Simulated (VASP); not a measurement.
# CdSe (F-43m) in VASP: further runs, part 2 of 2

VASP 6.6.1. The steps go on from the part before.

### 4 Vibrations by perturbation theory, LDA

INCAR reads:

```
ALGO = Normal
EDIFF = 1E-8
ENCUT = 520
GGA = CA
IBRION = 8
ISIF = 2
ISMEAR = 0
LASPH = T
LCHARG = F
LEPSILON = T
LREAL = F
LWAVE = F
NELM = 80
NSW = 1
PREC = Accurate
SIGMA = 0.01
```

KPOINTS reads:

```
k-points
0
Gamma
  6 6 6
```

POSCAR reads:

```
CdSe
1.0
    0.0000000000      3.0702711986      3.0702711986
    3.0702711986      0.0000000000      3.0702711986
    3.0702711986      3.0702711986      0.0000000000
Cd Se
1 1
Direct
    0.0000000000      0.0000000000      0.0000000000
    0.2500000000      0.2500000000      0.2500000000
```

Potentials or basis: VASP PAW LDA potentials, release 64 (Cd, Se).

Run with:

```sh
> cat potpaw_LDA.64/Cd/POTCAR potpaw_LDA.64/Se/POTCAR > POTCAR
> mpirun -np 1 vasp_std > vasp.out
```

OUTCAR:

```text
EDIFF = 1E-8
   ENCUT = 520
   GGA = CA
   IBRION = 8
   ISIF = 2
   ISMEAR = 0
   LASPH = T
   LEPSILON = T
   LREAL = F
   NELM = 80
   NSW = 1
   PREC = Accurate

 ion  position               nearest neighbor table
   1  0.000  0.000  0.000-   2 2.66   2 2.66   2 2.66   2 2.66
   2  0.250  0.250  0.250-   1 2.66   1 2.66   1 2.66   1 2.66

  LATTYP: Found a face centered cubic cell.
 ALAT       =     6.1405423972

[... 571 lines left out ...]
      0.000000  0.000000  0.000000    -0.152630   -0.595081    0.190747
      1.535136  1.535136  1.535136     0.181662    0.708275   -0.227031
[... 21 lines left out ...]
   6 f/i=    0.005773 THz     0.036275 2PiTHz    0.192576 cm-1     0.023876 meV
             X         Y         Z           dx          dy          dz
      0.000000  0.000000  0.000000    -0.247464    0.717409   -0.101411
      1.535136  1.535136  1.535136    -0.207915    0.602755   -0.085204

--------------------------------------------------------------------------------------------------------

 MACROSCOPIC STATIC DIELECTRIC TENSOR IONIC CONTRIBUTION
 ------------------------------------------------------
           7.567459    -0.000000     0.000000
          -0.000000     7.567459     0.000000
           0.000000     0.000000     7.567459
 ------------------------------------------------------

 ELASTIC MODULI CONTR FROM IONIC RELAXATION (kBar)
 Direction    XX          YY          ZZ          XY          YZ          ZX
 --------------------------------------------------------------------------------
 XX          -0.0000     -0.0000      0.0000     -0.0000      0.0000      0.0000
 YY          -0.0000     -0.0000     -0.0000     -0.0000     -0.0000      0.0000
 ZZ           0.0000     -0.0000     -0.0000      0.0000     -0.0000      0.0000
 XY          -0.0000     -0.0000      0.0000   -141.6120      0.0000      0.0000
 YZ           0.0000     -0.0000     -0.0000      0.0000   -141.6120      0.0000
 ZX           0.0000      0.0000      0.0000      0.0000      0.0000   -141.6120
 --------------------------------------------------------------------------------

 PIEZOELECTRIC TENSOR IONIC CONTR  for field in x, y, z        (C/m^2)
          XX          YY          ZZ          XY          YZ          ZX
  --------------------------------------------------------------------------------
  x    -0.00000     0.00000     0.00000     0.00000     0.97409    -0.00000
  y    -0.00000    -0.00000    -0.00000     0.00000    -0.00000     0.97409
  z     0.00000     0.00000    -0.00000     0.97409    -0.00000     0.00000
```

OSZICAR:

```text
N       E                     dE             d eps       ncg     rms          rms(c)
DAV:   1     0.113027760117E+03    0.11303E+03   -0.87575E+03   416   0.123E+03
DAV:   2    -0.194316355377E+01   -0.11497E+03   -0.10988E+03   481   0.296E+02
DAV:   3    -0.707537545733E+01   -0.51322E+01   -0.51189E+01   496   0.647E+01
DAV:   4    -0.710389265191E+01   -0.28517E-01   -0.28515E-01   456   0.490E+00
[... 167 lines left out ...]
RMM:   8    -0.846793281593E-01    0.13875E-06   -0.67094E-09  2015   0.101E-04    0.436E-05
RMM:   9    -0.846792103693E-01    0.11779E-06    0.27949E-09  1956   0.494E-05    0.781E-06
RMM:  10    -0.846792559571E-01   -0.45588E-07   -0.42944E-10  1771   0.860E-06    0.597E-06
RMM:  11    -0.846792745864E-01   -0.18629E-07    0.53816E-10  1666   0.494E-06    0.177E-06
RMM:  12    -0.846792764929E-01   -0.19066E-08   -0.14943E-09   954   0.103E-06    0.419E-07
 Linear response finished
```

It took 5.6 min on 1 thread of Intel Xeon 8259CL, shared host; peak memory 0.25 GiB.

Results:

```
Electronic dielectric tensor (diagonal)                 : 82.40
Born charges (mean of the diagonal)                     : Cd +3.21; Se -3.21 e
Highest phonon frequency at Γ, LO-TO splitting left out : 158 cm⁻¹
```

Phonon frequencies in cm⁻¹ (negative: imaginary):
| q point | frequencies |
| --- | --- |
| (0.000, 0.000, 0.000) | 0 0 0 158 158 158 |

Electronic dielectric tensor:
```
82.40  0.00  0.00
 0.00 82.40  0.00
 0.00  0.00 82.40
```

Born effective charge tensors (e):
atom 1, Cd
```
3.21 0.00 0.00
0.00 3.21 0.00
0.00 0.00 3.21
```
atom 2, Se
```
-3.21  0.00  0.00
 0.00 -3.21  0.00
 0.00  0.00 -3.21
```

Caveat: the cell stands under pressure or tension, which shifts response properties.

### 5 Dielectric tensor, LDA

INCAR reads:

```
SYSTEM = CdSe
  PREC = Accurate
  ENCUT = 520
  EDIFF = 1E-8
  ISMEAR = 0
  SIGMA = 0.01
  LREAL = .False.
  LASPH = .True.
  NELM = 100
  ALGO = Normal
  ISIF = 2
  LWAVE = .False.
  LCHARG = .False.
  GGA = CA
  LEPSILON = .True.
```

KPOINTS reads:

```
regular mesh
0
Gamma
  8 8 8
  0 0 0
```

POSCAR is that of step 4.

Potentials or basis: VASP PAW LDA potentials, release 64 (Cd, Se).

Run with:

```sh
> cat potpaw_LDA.64/Cd/POTCAR potpaw_LDA.64/Se/POTCAR > POTCAR
> mpirun -np 1 vasp_std > vasp.out
```

OUTCAR:

```text
SYSTEM = CdSe
   PREC = Accurate
   ENCUT = 520
   EDIFF = 1E-8
   ISMEAR = 0
   LREAL = .False.
   LASPH = .True.
   NELM = 100
   ISIF = 2
   GGA = CA
   LEPSILON = .True.

 ion  position               nearest neighbor table
   1  0.000  0.000  0.000-   2 2.66   2 2.66   2 2.66   2 2.66
   2  0.250  0.250  0.250-   1 2.66   1 2.66   1 2.66   1 2.66

  LATTYP: Found a face centered cubic cell.
 ALAT       =     6.1405423972

  Lattice vectors:

 A1 = (   0.0000000000,   3.0702711986,   3.0702711986)
 A2 = (   3.0702711986,   0.0000000000,   3.0702711986)
 A3 = (   3.0702711986,   3.0702711986,   0.0000000000)

Analysis of symmetry for initial positions (statically):
=====================================================================
 Subroutine PRICEL returns:
 Original cell was already a primitive cell.

 Routine SETGRP: Setting up the symmetry group for a
 face centered cubic supercell.

 Subroutine GETGRP returns: Found 24 space group operations
 (whereof 24 operations were pure point group operations)
 out of a pool of 48 trial point group operations.

The static configuration has the point symmetry T_d .

Analysis of symmetry for dynamics (positions and initial velocities):
=====================================================================
 Subroutine PRICEL returns:
 Original cell was already a primitive cell.

 Routine SETGRP: Setting up the symmetry group for a
 face centered cubic supercell.

 Subroutine GETGRP returns: Found 24 space group operations
[... 563 lines left out ...]
  ---------------------------------------------------
  free  energy   TOTEN  =        -6.7315844782 eV

  energy  without entropy=       -6.7315844782  energy(sigma->0) =       -6.73158448

 HEAD OF MICROSCOPIC STATIC DIELECTRIC TENSOR (INDEPENDENT PARTICLE, excluding Hartree and local field effects)
 ------------------------------------------------------
          38.991929     0.000000    -0.000000
          -0.000000    38.991929     0.000000
           0.000000     0.000000    38.991929
 ------------------------------------------------------

 Free energy of the ion-electron system (eV)
  ---------------------------------------------------
  ---------------------------------------------------
  free energy    TOTEN  =        -6.10877627 eV

  energy without entropy =       -6.10877627

------------------------ aborting loop because EDIFF is reached ----------------------------------------

--------------------------------------- Ionic step        2  -------------------------------------------

------------------------ aborting loop because EDIFF is reached ----------------------------------------

--------------------------------------- Ionic step        3  -------------------------------------------

 Free energy of the ion-electron system (eV)
  ---------------------------------------------------
  ---------------------------------------------------
  free energy    TOTEN  =        -6.10873776 eV

  energy without entropy =       -6.10873776

------------------------ aborting loop because EDIFF is reached ----------------------------------------

 PIEZOELECTRIC TENSOR FIELD DIRECTION 3  (e Angst)
 -----------------------------------------------------------------------------
    -0.00087 -3.48250  0.00000           (  0.00000  0.04998  0.00000)
    -3.48250 -0.00087  0.00000           (  0.04998  0.00000  0.00000)
     0.00000  0.00000 -0.00070           (  0.00000  0.00000 -0.00000)

 PIEZOELECTRIC TENSOR FIELD DIRECTION 3  (C/m^2)
 -----------------------------------------------------------------------------
    -0.00024 -0.96392  0.00000
    -0.96392 -0.00024  0.00000
     0.00000  0.00000 -0.00019

 MACROSCOPIC STATIC DIELECTRIC TENSOR (including local field effects in DFT)
 ------------------------------------------------------
          38.514966    -0.000000     0.000000
           0.000000    38.514966     0.000000
           0.000000     0.000000    38.514966
 ------------------------------------------------------

 PIEZOELECTRIC TENSOR (including local field effects)  for field in x, y, z        (e  Angst)
          XX          YY          ZZ          XY          YZ          ZX
  --------------------------------------------------------------------------------
  x    -0.00000     0.00000     0.00000     0.00000    -3.49888    -0.00000
  y    -0.00000    -0.00000    -0.00000    -0.00000     0.00000    -3.49888
  z    -0.00000    -0.00000    -0.00000    -3.49888    -0.00000     0.00000

 PIEZOELECTRIC TENSOR (including local field effects)  for field in x, y, z        (C/m^2)
          XX          YY          ZZ          XY          YZ          ZX
  --------------------------------------------------------------------------------
  x    -0.00000     0.00000     0.00000     0.00000    -0.96845    -0.00000
  y    -0.00000    -0.00000    -0.00000    -0.00000     0.00000    -0.96845
  z    -0.00000    -0.00000    -0.00000    -0.96845    -0.00000     0.00000

 BORN EFFECTIVE CHARGES (including local field effects) (in |e|, cummulative output)
 ---------------------------------------------------------------------------------
 ion    1
    1     2.64015     0.00000     0.00000
    2     0.00000     2.64015     0.00000
    3     0.00000     0.00000     2.64015
 ion    2
    1    -2.64015     0.00000     0.00000
    2     0.00000    -2.64015     0.00000
    3     0.00000     0.00000    -2.64015
```

OSZICAR:

```text
N       E                     dE             d eps       ncg     rms          rms(c)
DAV:   1     0.110922150091E+03    0.11092E+03   -0.87651E+03   754   0.123E+03
DAV:   2    -0.229280679892E+01   -0.11321E+03   -0.10723E+03   874   0.294E+02
DAV:   3    -0.708144953368E+01   -0.47886E+01   -0.47774E+01   859   0.622E+01
[... 12 lines left out ...]
RMM:   7    -0.610866668898E+01   -0.42459E-03   -0.62317E-06  4025   0.107E-02    0.274E-03
RMM:   8    -0.610873855253E+01   -0.71864E-04   -0.46268E-07  4191   0.233E-03    0.551E-04
RMM:   9    -0.610873786825E+01    0.68428E-06    0.30281E-06  4033   0.636E-04    0.209E-04
RMM:  10    -0.610873771732E+01    0.15094E-06    0.10909E-07  3490   0.203E-04    0.223E-05
RMM:  11    -0.610873791965E+01   -0.20234E-06   -0.54460E-07  1623   0.417E-05    0.152E-05
RMM:  12    -0.610873776140E+01    0.15826E-06    0.38862E-10  1452   0.434E-05    0.311E-06
```

It took 4.3 min on 1 thread of Intel Xeon Platinum 8259CL at 2.50GHz (Skylake/Cascade Lake), shared host; peak memory 0.33 GiB.

What came out:

| Item | Value |
| --- | --- |
| Band gap on the k mesh | 0.30 eV |
| Electronic dielectric tensor (diagonal) | 38.51 |
| Born charges (mean of the diagonal) | Cd +2.64; Se -2.64 e |

Electronic dielectric tensor:
```
38.51  0.00  0.00
 0.00 38.51  0.00
 0.00  0.00 38.51
```

Born effective charge tensors (e):
atom 1, Cd
```
2.64 0.00 0.00
0.00 2.64 0.00
0.00 0.00 2.64
```
atom 2, Se
```
-2.64  0.00  0.00
 0.00 -2.64  0.00
 0.00  0.00 -2.64
```

Caveat: the gap is small at this level, which inflates the dielectric constant.

### 6 Elastic constants, PBE

INCAR reads:

```
  ALGO = Normal
  EDIFF = 1E-8
  ENCUT = 600
  GGA = PE
  IBRION = 6
  ISIF = 3
  ISMEAR = -1
  LASPH = True
  LCHARG = True
  LREAL = False
  LWAVE = False
  NELM = 80
  NFREE = 2
  NSW = 1
  POTIM = 0.015
  PREC = Accurate
  SIGMA = 0.05
```

KPOINTS reads:

```
k-points
0
Gamma
  6 6 6
```

POSCAR is that of step 5.

Potentials or basis: VASP PAW PBE potentials, release 64 (Cd, Se).

Run with:

```sh
> cat potpaw_PBE.64/Cd/POTCAR potpaw_PBE.64/Se/POTCAR > POTCAR
> mpirun -np 1 vasp_std > vasp.out
```

OUTCAR:

```text
EDIFF = 1E-8
   ENCUT = 600
   GGA = PE
   IBRION = 6
   ISIF = 3
   ISMEAR = -1
   LASPH = True
   LREAL = False
   NELM = 80
   NFREE = 2
   NSW = 1
   POTIM = 0.015
   PREC = Accurate

 ion  position               nearest neighbor table
   1  0.000  0.000  0.000-   2 2.66   2 2.66   2 2.66   2 2.66
   2  0.250  0.250  0.250-   1 2.66   1 2.66   1 2.66   1 2.66
[... 823 lines left out ...]
             X         Y         Z           dx          dy          dz
      0.000000  0.000000  0.000000     0.000000    0.641845    0.000000
      1.535136  1.535136  1.535136     0.000000   -0.766835    0.000000
[... 21 lines left out ...]
   6 f/i=    0.003190 THz     0.020045 2PiTHz    0.106417 cm-1     0.013194 meV
             X         Y         Z           dx          dy          dz
      0.000000  0.000000  0.000000     0.000000   -0.618663   -0.453091
      1.535136  1.535136  1.535136     0.000000   -0.517824   -0.379240

--------------------------------------------------------------------------------------------------------

 ELASTIC MODULI CONTR FROM IONIC RELAXATION (kBar)
 Direction    XX          YY          ZZ          XY          YZ          ZX
 --------------------------------------------------------------------------------
 XX          -0.0000      0.0000      0.0000      0.0000      0.0000      0.0000
 YY           0.0000     -0.0000      0.0000      0.0000      0.0000      0.0000
 ZZ           0.0000      0.0000     -0.0000      0.0000      0.0000      0.0000
 XY           0.0000      0.0000      0.0000   -219.7126      0.0000      0.0000
 YZ           0.0000      0.0000      0.0000      0.0000   -219.7126      0.0000
 ZX           0.0000      0.0000      0.0000      0.0000      0.0000   -219.7126
 --------------------------------------------------------------------------------

 TOTAL ELASTIC MODULI (kBar)
 Direction    XX          YY          ZZ          XY          YZ          ZX
 --------------------------------------------------------------------------------
 XX         610.3855    450.2597    450.2597      0.0000      0.0000     -0.0000
 YY         450.2597    610.3855    450.2597     -0.0000      0.0000      0.0000
 ZZ         450.2597    450.2597    610.3855     -0.0000     -0.0000     -0.0000
 XY           0.0000     -0.0000     -0.0000    210.3005     -0.0000      0.0000
 YZ           0.0000      0.0000     -0.0000     -0.0000    210.3005     -0.0000
 ZX          -0.0000      0.0000     -0.0000      0.0000     -0.0000    210.3005
 --------------------------------------------------------------------------------
```

OSZICAR:

```text
N       E                     dE             d eps       ncg     rms          rms(c)
DAV:   1     0.120142226460E+03    0.12014E+03   -0.97010E+03   416   0.140E+03
DAV:   2    -0.600639743362E+00   -0.12074E+03   -0.11477E+03   476   0.307E+02
[... 211 lines left out ...]
DAV:   2    -0.548581434420E+01   -0.15409E-02   -0.17113E-02  1306   0.755E-01    0.892E-02
DAV:   3    -0.548575768133E+01    0.56663E-04   -0.12924E-04  1366   0.927E-02    0.457E-02
DAV:   4    -0.548575095070E+01    0.67306E-05   -0.57930E-05  1306   0.553E-02    0.960E-03
DAV:   5    -0.548575183105E+01   -0.88035E-06   -0.72792E-06  1241   0.212E-02    0.399E-03
DAV:   6    -0.548575190937E+01   -0.78325E-07   -0.27001E-07  1446   0.438E-03    0.184E-03
DAV:   7    -0.548575195598E+01   -0.46610E-07   -0.87353E-08  1306   0.223E-03    0.161E-04
DAV:   8    -0.548575195659E+01   -0.61004E-09   -0.74757E-09   969   0.624E-04
  17 F= -.54857520E+01 E0= -.54857285E+01  d E =-.468531E-04
```

stdout:

```text
POSCAR found type information on POSCAR CdSe
 POSCAR found :  2 types and       2 ions
 scaLAPACK will be used
 LDA part: xc-table for (Slater+PW92), standard interpolation
 POSCAR, INCAR and KPOINTS ok, starting setup
 FFT: planning ... GRIDC
 FFT: planning ... GRID_SOFT
 FFT: planning ... GRID
 WAVECAR not read
 entering main loop
 Found     2 degrees of freedom:
 Adding 6 more for cell shape distortion
 Finite differences POTIM= 0.01500 DOF=   8
 bond charge predicted
 Finite differences progress:
 bond charge predicted
 Finite differences progress:
 bond charge predicted
 Finite differences progress:
 bond charge predicted
 Finite differences progress:
 bond charge predicted
 Finite differences progress:
 bond charge predicted
 Finite differences progress:
 bond charge predicted
 Finite differences progress:
 bond charge predicted
 Finite differences progress:
 bond charge predicted
 Finite differences progress:
 bond charge predicted
 Finite differences progress:
 bond charge predicted
 Finite differences progress:
 bond charge predicted
 Finite differences progress:
 bond charge predicted
 Finite differences progress:
 bond charge predicted
 Finite differences progress:
 bond charge predicted
 Finite differences progress:
 bond charge predicted
 Finite differences progress:
```

Run time: 12 min. Hardware: 1 thread of Intel Xeon 8259CL, shared host; peak memory 0.3 GiB.

Results:

```
Elastic constants C11, C12, C44                         : 63, 47, 21 GPa
Voigt bulk modulus                                      : 52 GPa
Highest phonon frequency at Γ, LO-TO splitting left out : 164 cm⁻¹
```

Phonon frequencies in cm⁻¹ (negative: imaginary):
| q point | frequencies |
| --- | --- |
| (0.000, 0.000, 0.000) | 0 0 0 164 164 164 |

Elastic tensor in Voigt notation (GPa, in the Cartesian axes of the cell as first typed):
```
63 47 47  0  0  0
47 63 47  0  0  0
47 47 63  0  0  0
 0  0  0 21  0  0
 0  0  0  0 21  0
 0  0  0  0  0 21
```

Clamped-ion elastic tensor (GPa):
```
63 47 47  0  0  0
47 63 47  0  0  0
47 47 63  0  0  0
 0  0  0 43  0  0
 0  0  0  0 43  0
 0  0  0  0  0 43
```

On the elastic constants: the cell is under a pressure of 1.5 GPa, the mean of the first three numbers on OUTCAR's first "in kB" line. With IBRION = 6, VASP's tables follow a convention in which the nine constants of the upper-left block (C11, C12, …, C33) lack the cell's pressure, while stability, moduli and sound speeds follow from the slopes of stress against strain, which include it. So 1.5 GPa was added to those nine, and the others, such as C44, are unchanged. That makes C11 63 GPa in place of 61, and the Voigt bulk modulus 52 GPa in place of 50. The table in the OUTCAR excerpt is as VASP printed it.

Caveat: the cell is under stress, which shifts elastic constants.

### 7 Band structure, r2SCAN, non-collinear spin, zero start, spin-orbit coupling

INCAR reads:

```
SYSTEM = CdSe
  METAGGA = R2SCAN
  LSORBIT = .TRUE.
  MAGMOM = 0 0 0 0 0 0
  LORBIT = 11
  ISMEAR = 0
  SIGMA = 0.03
  LWAVE = .FALSE.
  LCHARG = .FALSE.
  NBANDS = 42
  PREC = Accurate
  LASPH = .TRUE.
  LREAL = .FALSE.
  ALGO = Normal
  EDIFF = 1E-6
  NELM = 200
  GGA_COMPAT = .FALSE.
  ENCUT = 320
  EFERMI = MIDGAP
  LMIXTAU = .TRUE.
  KPAR = 2
```

KPOINTS reads:

```
Automatic mesh
0
Gamma
  5 5 5
  0 0 0
```

KPOINTS_OPT reads:

```
path GXWKGLUWLK,UX
12
line-mode
reciprocal
 0.0000000000  0.0000000000  0.0000000000  G
 0.5000000000  0.0000000000  0.5000000000  X

 0.5000000000  0.0000000000  0.5000000000  X
 0.5000000000  0.2500000000  0.7500000000  W

 0.5000000000  0.2500000000  0.7500000000  W
 0.3750000000  0.3750000000  0.7500000000  K

 0.3750000000  0.3750000000  0.7500000000  K
 0.0000000000  0.0000000000  0.0000000000  G

 0.0000000000  0.0000000000  0.0000000000  G
 0.5000000000  0.5000000000  0.5000000000  L

 0.5000000000  0.5000000000  0.5000000000  L
 0.6250000000  0.2500000000  0.6250000000  U

 0.6250000000  0.2500000000  0.6250000000  U
 0.5000000000  0.2500000000  0.7500000000  W

 0.5000000000  0.2500000000  0.7500000000  W
 0.5000000000  0.5000000000  0.5000000000  L

 0.5000000000  0.5000000000  0.5000000000  L
 0.3750000000  0.3750000000  0.7500000000  K

 0.6250000000  0.2500000000  0.6250000000  U
 0.5000000000  0.0000000000  0.5000000000  X
```

POSCAR is that of step 6.

Run with:

```sh
> cat potpaw_PBE.64/Cd/POTCAR potpaw_PBE.64/Se/POTCAR > POTCAR
> mpirun -np 2 vasp_ncl > vasp.out
```

Run time: 20 min. Hardware: 2 MPI ranks of AMD EPYC 7R13 (Zen 3), shared host; peak memory 0.26 GiB.

The run converged. Its results:

```
Free energy                                           : -35.9458 eV
Pressure                                              : 0.0 GPa
Net moment                                            : 0.00 μB per cell
Valence electrons inside the program's atomic spheres : Cd 10.26; Se 3.90
```

Moments on the atoms (μB; x, y, z):
```
Cd  0.00 0.00 0.00
Se  0.00 0.00 0.00
```

Caveat: the cutoff is under 1.25 times the usual one of these potentials, so pressure, stress and relaxed cells hold a basis-set (Pulay) error; the PAW data sets were made with another functional, which shifts forces and pressure a little.
